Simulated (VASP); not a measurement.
# Pr4O (P-43m) in VASP: notebook

The runs below take Pr4O through relaxation of cell and atoms, with PBE.

Program: VASP 6.6.1. These are calculated values, not measurements. Logs are shortened: lines on timing, memory, paths and dates and some standing lists are left out, and cuts for length are marked.

### Step 1. The cell of the first run

It takes space group P-43m (No. 215, cubic). The conventional cell has a = 5.496 Å, b = 5.496 Å, c = 5.496 Å, α = 90.00°, β = 90.00°, γ = 90.00°. Pr (site symmetry 3m) has 1 O at 2.31 Å within 3.1 Å. O (site symmetry -43m) has 4 Pr at 2.31 Å within 3.1 Å.

The cell was built from a structure type or drawn by symmetry, and may not be a known phase.

### Step 2. Relaxation of cell and atoms, PBE

INCAR

```
ALGO = Normal
EDIFF = 1E-7
EDIFFG = -0.01
ENCUT = 600
GGA = PE
GGA_COMPAT = False
IBRION = 2
ISIF = 3
ISMEAR = 0
LASPH = True
LCHARG = False
LMAXMIX = 6
LREAL = False
LWAVE = False
NELM = 200
NELMIN = 4
NSW = 100
PREC = Accurate
SIGMA = 0.1
```

KPOINTS

```
k-points
0
Gamma
  8 8 8
```

POSCAR

```
Pr4O
1.0
    5.4961621468      0.0000000000      0.0000000000
    0.0000000000      5.4961621468      0.0000000000
    0.0000000000      0.0000000000      5.4961621468
Pr O
4 1
Direct
    0.2427283684      0.2427283684      0.2427283684
    0.7572716316      0.7572716316      0.2427283684
    0.2427283684      0.7572716316      0.7572716316
    0.7572716316      0.2427283684      0.7572716316
    0.0000000000      0.0000000000      0.0000000000
```

Potentials or basis: VASP PAW PBE potentials, release 64 (Pr_3, O), 4f in core.

Started as:

```bash
cat potpaw_PBE.64/Pr_3/POTCAR potpaw_PBE.64/O/POTCAR > POTCAR
mpirun -np 1 vasp_std > vasp.out
```

OUTCAR:

```text
EDIFF = 1E-7
   EDIFFG = -0.01
   ENCUT = 600
   GGA = PE
   IBRION = 2
   ISIF = 3
   ISMEAR = 0
   LASPH = True
   LREAL = False
   NELM = 200
   NELMIN = 4
   NSW = 100
   PREC = Accurate

 ion  position               nearest neighbor table
   1  0.243  0.243  0.243-   5 2.31   3 3.77   4 3.77   2 3.77   3 3.89   4 3.89   2 3.89   4 3.89
                             2 3.89   3 3.89
   2  0.757  0.757  0.243-   5 2.31   3 3.77   4 3.77   1 3.77   3 3.89   4 3.89   1 3.89   4 3.89
                             1 3.89   3 3.89
   3  0.243  0.757  0.757-   5 2.31   2 3.77   4 3.77   1 3.77   2 3.89   4 3.89   1 3.89   2 3.89
                             1 3.89   4 3.89
   4  0.757  0.243  0.757-   5 2.31   2 3.77   3 3.77   1 3.77   2 3.89   3 3.89   1 3.89   2 3.89
                             1 3.89   3 3.89
   5  0.000  0.000  0.000-   1 2.31   2 2.31   3 2.31   4 2.31

  LATTYP: Found a simple cubic cell.
 ALAT       =     5.4961621468

  Lattice vectors:

 A1 = (   5.4961621468,   0.0000000000,   0.0000000000)
 A2 = (   0.0000000000,   5.4961621468,   0.0000000000)
 A3 = (   0.0000000000,   0.0000000000,   5.4961621468)

Analysis of symmetry for initial positions (statically):
=====================================================================
 Subroutine PRICEL returns:
 Original cell was already a primitive cell.

 Routine SETGRP: Setting up the symmetry group for a
 simple cubic supercell.

 Subroutine GETGRP returns: Found 24 space group operations
 (whereof 24 operations were pure point group operations)
 out of a pool of 48 trial point group operations.

The static configuration has the point symmetry T_d .

Analysis of symmetry for dynamics (positions and initial velocities):
=====================================================================
 Subroutine PRICEL returns:
 Original cell was already a primitive cell.

 Routine SETGRP: Setting up the symmetry group for a
 simple cubic supercell.

 Subroutine GETGRP returns: Found 24 space group operations
 (whereof 24 operations were pure point group operations)
 out of a pool of 48 trial point group operations.

The dynamic configuration has the point symmetry T_d .

 Subroutine INISYM returns: Found 24 space group operations
 (whereof 24 operations are pure point group operations),
[... 163 lines left out ...]

 VOLUME and BASIS-vectors are now :
 -----------------------------------------------------------------------------
  energy-cutoff  :      600.00
  volume of cell :      166.03
      direct lattice vectors                 reciprocal lattice vectors
     5.496162147  0.000000000  0.000000000     0.181945142  0.000000000  0.000000000
     0.000000000  5.496162147  0.000000000     0.000000000  0.181945142  0.000000000
     0.000000000  0.000000000  5.496162147     0.000000000  0.000000000  0.181945142

 POSITION                                       TOTAL-FORCE (eV/Angst)
 -----------------------------------------------------------------------------------
      1.33407      1.33407      1.33407        -0.011483     -0.011483     -0.011483
      4.16209      4.16209      1.33407         0.011483      0.011483     -0.011483
      1.33407      4.16209      4.16209        -0.011483      0.011483      0.011483
      4.16209      1.33407      4.16209         0.011483     -0.011483      0.011483
      0.00000      0.00000      0.00000        -0.000000     -0.000000     -0.000000
 -----------------------------------------------------------------------------------
    total drift:                               -0.000000     -0.000000      0.000000

  FREE ENERGIE OF THE ION-ELECTRON SYSTEM (eV)
  ---------------------------------------------------
  free  energy   TOTEN  =       -28.9218942429 eV

  energy  without entropy=      -28.8930946130  energy(sigma->0) =      -28.90749443

--------------------------------------- Ionic step        2  -------------------------------------------

 number of electron      49.9999995 magnetization

 Free energy of the ion-electron system (eV)
  ---------------------------------------------------
  ext. energy  EPLUGINS =         0.00000000
  ---------------------------------------------------
  free energy    TOTEN  =       -28.92196482 eV

  energy without entropy =      -28.89312434  energy(sigma->0) =      -28.90754458

 E-fermi :   3.1011     XC(G=0):  -9.2582

 val. band max:        3.0956352753   @ k =   0.5000   0.1250   0.0000
 cond. band min:       3.1186103257   @ k =   0.2500   0.2500   0.2500
 fundamental gap:      0.0229750504
 Fermi energy:         3.1011497935

 k-point     1 :       0.0000    0.0000    0.0000
  band No.  band energies     occupation
      1     -33.4198      2.00000
      2     -33.3010      2.00000
      3     -33.3010      2.00000
      4     -33.3010      2.00000
      5     -17.8857      2.00000
      6     -15.6524      2.00000
[... 781 lines left out ...]
     29       4.0647      0.00000
     30       4.2409      0.00000

 [... further k-points ...]

------------------------ aborting loop because EDIFF is reached ----------------------------------------

  FORCE on cell =-STRESS in cart. coord.  units (eV):
  Direction    XX          YY          ZZ          XY          YZ          ZX
  --------------------------------------------------------------------------------------
  -------------------------------------------------------------------------------------
  Total        0.0175240      0.0175240      0.0175240      0.0000000      0.0000000     -0.0000000
  in kB        0.1689911      0.1689911      0.1689911      0.0000000      0.0000000     -0.0000000
  external PRESSURE =       0.1689911 kB  Pullay stress =       0.0000000 kB

 VOLUME and BASIS-vectors are now :
 -----------------------------------------------------------------------------
  energy-cutoff  :      600.00
  volume of cell :      166.14
      direct lattice vectors                 reciprocal lattice vectors
     5.497431628 -0.000000000  0.000000000     0.181903126 -0.000000000 -0.000000000
     0.000000000  5.497431628 -0.000000000     0.000000000  0.181903126  0.000000000
     0.000000000 -0.000000000  5.497431628    -0.000000000  0.000000000  0.181903126

 POSITION                                       TOTAL-FORCE (eV/Angst)
 -----------------------------------------------------------------------------------
      1.33383      1.33383      1.33383        -0.005368     -0.005368     -0.005368
      4.16360      4.16360      1.33383         0.005368      0.005368     -0.005368
      1.33383      4.16360      4.16360        -0.005368      0.005368      0.005368
      4.16360      1.33383      4.16360         0.005368     -0.005368      0.005368
      5.49743      5.49743      5.49743         0.000000      0.000000      0.000000
 -----------------------------------------------------------------------------------
    total drift:                               -0.000000     -0.000000      0.000000

  FREE ENERGIE OF THE ION-ELECTRON SYSTEM (eV)
  ---------------------------------------------------
  free  energy   TOTEN  =       -28.9219648250 eV

  energy  without entropy=      -28.8931243381  energy(sigma->0) =      -28.90754458

 reached required accuracy - stopping structural energy minimisation
```

OSZICAR:

```text
N       E                     dE             d eps       ncg     rms          rms(c)
DAV:   1     0.460972611171E+03    0.46097E+03   -0.25262E+04  2100   0.169E+03
[... 19 lines left out ...]
DAV:   3    -0.289219661331E+02    0.36001E-04   -0.15162E-04  3024   0.704E-02    0.658E-03
DAV:   4    -0.289219669665E+02   -0.83341E-06   -0.28087E-05  3348   0.235E-02    0.700E-03
DAV:   5    -0.289219670794E+02   -0.11287E-06   -0.33649E-06  2656   0.781E-03    0.550E-03
DAV:   6    -0.289219658446E+02    0.12348E-05   -0.19597E-06  2652   0.697E-03    0.207E-03
DAV:   7    -0.289219651591E+02    0.68554E-06   -0.14559E-06  2474   0.534E-03    0.116E-03
DAV:   8    -0.289219647750E+02    0.38405E-06   -0.22562E-07  1610   0.233E-03    0.320E-04
DAV:   9    -0.289219648250E+02   -0.49973E-07   -0.20350E-08  1266   0.890E-04
   2 F= -.28921965E+02 E0= -.28907545E+02  d E =-.705821E-04
```

Run time: 3 min. Hardware: 1 thread of Intel Xeon 6975P-C (Granite Rapids), shared host; peak memory 0.45 GiB.

Results:

| Quantity | Value |
| --- | --- |
| Free energy | -28.9220 eV |
| Relaxed volume | 33.23 Å³/atom |
| Relaxed cell | a = 5.497 Å, b = 5.497 Å, c = 5.497 Å, α = 90.00°, β = 90.00°, γ = 90.00° |
| Space group after relaxing (to 0.1 Å) | P-43m (No. 215) |
| Energy gained by relaxing | 0.0 meV/atom |
| Ionic steps | 2 |
| Pressure after relaxing | 0.0 GPa |
| Largest force after relaxing | 0.009 eV/Å |
| Band gap on the k mesh | zero (bands 25 and 26 overlap by 2.18 eV) |

Forces on the atoms (eV/Å):
```
Pr  -0.005 -0.005 -0.005
Pr   0.005  0.005 -0.005
Pr  -0.005  0.005  0.005
Pr   0.005 -0.005  0.005
O    0.000  0.000  0.000
```

Final structure:
```
CELL_PARAMETERS angstrom
5.49743 0.00000 0.00000
0.00000 5.49743 0.00000
0.00000 0.00000 5.49743
ATOMIC_POSITIONS crystal
Pr 0.24263 0.24263 0.24263
Pr 0.75737 0.75737 0.24263
Pr 0.24263 0.75737 0.75737
Pr 0.75737 0.24263 0.75737
O 0.00000 0.00000 0.00000
```

Levels at points of the mesh, in eV from the Fermi level:
```csv
k point,band 23,band 24,band 25,band 26,band 27,band 28
"(0.00, 0.00, 0.00)",-1.02,-1.01,-1.01,-1.01,0.37,2.44
"(0.50, 0.00, 0.00)",-0.36,-0.36,-0.04,0.27,0.31,0.42
"(0.50, 0.50, 0.00)",-0.77,-0.35,0.26,0.26,0.30,0.45
"(0.50, 0.50, 0.50)",-1.53,-0.18,1.17,1.17,1.25,1.25
```

Caveat: spin-orbit coupling is left out, which moves the levels of the heavy elements; the 4f electrons are frozen in the core, so they carry no moment and show no levels; the run has no spin polarisation.

### Step 3. Relaxation of cell and atoms, PBE

INCAR

```
SYSTEM = Pr4O
PREC     = Accurate       ! precision mode
ENCUT    = 600            ! plane-wave cutoff, eV
EDIFF    = 1E-7           ! SCF threshold, eV
ISMEAR   = -1             ! smearing method
SIGMA    = 0.15           ! smearing width, eV
LREAL    = .False.        ! projectors in reciprocal space
LASPH    = .True.         ! aspherical terms in the spheres
NELM     = 200            ! most SCF steps
ALGO     = Normal         ! electronic algorithm
ISIF     = 3              ! what is computed and relaxed
LWAVE    = .False.        ! write WAVECAR
LCHARG   = .False.        ! write CHGCAR
GGA      = PE             ! functional
IBRION   = 2              ! ionic algorithm
NSW      = 80             ! ionic steps
EDIFFG   = -0.001         ! ionic threshold
GGA_COMPAT= .False.      
NELMIN   = 4            
LMAXMIX  = 6              ! l up to which the mixer works
```

KPOINTS

```
Automatic mesh
0
Gamma
  8 8 8
  0 0 0
```

POSCAR is that of step 2.

Potentials or basis: VASP PAW PBE potentials, release 64 (Pr_3, O), 4f in core.

Started as:

```bash
cat potpaw_PBE.64/Pr_3/POTCAR potpaw_PBE.64/O/POTCAR > POTCAR
mpirun -np 1 vasp_std > vasp.out
```

Run time: 8.9 min. Hardware: 1 thread of Intel Xeon 6975P-C (Granite Rapids), shared host; peak memory 0.45 GiB.

It converged, with:

```
Free energy                           : -29.1311 eV
Relaxed volume                        : 33.45 Å³/atom
Relaxed cell                          : a = 5.509 Å, b = 5.509 Å, c = 5.509 Å, α = 90.00°, β = 90.00°, γ = 90.00°
Space group after relaxing (to 0.1 Å) : P-43m (No. 215)
Energy gained by relaxing             : 0.3 meV/atom
Ionic steps                           : 7
Pressure after relaxing               : 0.0 GPa
Band gap on the k mesh                : zero (bands 25 and 26 overlap by 2.17 eV)
```

Step by step:
```tsv
step	energy change (eV)	largest force (eV/Å)	pressure (GPa)	volume (Å³)
1	0.0000	0.0598	0.14	166.03
2	-0.0009	0.0433	0.03	166.71
3	-0.0012	0.0265	-0.08	167.41
4	-0.0013	0.0258	0.05	167.17
5	-0.0013	0.0018	-0.01	167.28
6	-0.0013	0.0012	-0.01	167.28
7	-0.0013	0.0003	0.00	167.24
```

Final structure:
```xyz
5
Lattice="5.5095 0.0000 0.0000 0.0000 5.5095 0.0000 0.0000 0.0000 5.5095" Properties=species:S:1:pos:R:3 pbc="T T T"
Pr    1.3332    1.3332    1.3332
Pr    4.1763    4.1763    1.3332
Pr    1.3332    4.1763    4.1763
Pr    4.1763    1.3332    4.1763
O     0.0000    0.0000    0.0000
```

Levels at points of the mesh, in eV from the Fermi level:
```
           k point  band 22  band 23  band 24  band 25  band 26  band 27  band 28  band 29
(0.00, 0.00, 0.00)    -1.03    -1.03    -1.02    -1.02    -1.02     0.35     2.42     2.42
(0.50, 0.00, 0.00)    -1.55    -0.37    -0.37    -0.06     0.24     0.28     0.40     0.76
(0.50, 0.50, 0.00)    -0.80    -0.80    -0.38     0.23     0.23     0.28     0.43     0.91
(0.50, 0.50, 0.50)    -1.54    -1.54    -0.21     1.15     1.15     1.23     1.23     1.23
```

Caveat: spin-orbit coupling is left out, which moves the levels of the heavy elements; the 4f electrons are frozen in the core, so they carry no moment and show no levels; the run has no spin polarisation. With open d or f shells a metallic result of PBE can be an artefact of self-interaction; +U or a hybrid may open a gap.
